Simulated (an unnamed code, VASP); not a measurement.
# Two plane-wave programs on Al3Cu

```
Al Cu
1.0
     3.86879   -0.02214   -0.00874
    -0.02214    3.92656   -0.04494
    -0.00874   -0.04494    3.93405
Al Cu
3 1
Direct
  0.01256 0.50085 0.48835
  0.46776 0.03177 0.52589
  0.51515 0.51242 0.98296
  0.01359 0.98077 0.00221
```

Change from the starting cell: kmesh displaced: [2, 2, 2] Gamma-centred.

Alike in both runs: task single point; functional PBEsol; k mesh 2 × 2 × 2; occupations gaussian, width 0.1 eV; no spin polarisation.

```csv
,VASP,unnamed code
version,VASP 6.6.1,unnamed code
potentials or method,"VASP PAW PBE potentials, release 64 (Al, Cu), cutoff 520 eV","scalar-relativistic, plane waves, PAW"
valence electrons in the cell,20,28
```

|  | VASP | unnamed code | unnamed code less VASP |
| --- | --- | --- | --- |
| gap on the k mesh at the Fermi level (eV) | none | none | - |
| pressure (GPa) | 1.2 | 0.6 | -0.63 |
| traceless stress, the component that is largest in VASP (GPa) | -12.84 | -12.35 | +0.492 |
| rms of the force components (eV/Å) | 0.228 | 0.226 | -0.0027 |

VASP's potentials were made for PBE, not for PBEsol. Atom by atom the forces differ by 0.008 eV/Å (rms over components). A gap of «none» marks a metal or a gap that the smearing closes. VASP's potentials hold 20 valence electrons a cell and the unnamed code's 28, so a difference there can come from the potentials and not from the codes.

The k mesh is coarse, so the values compare programs but aren't converged.
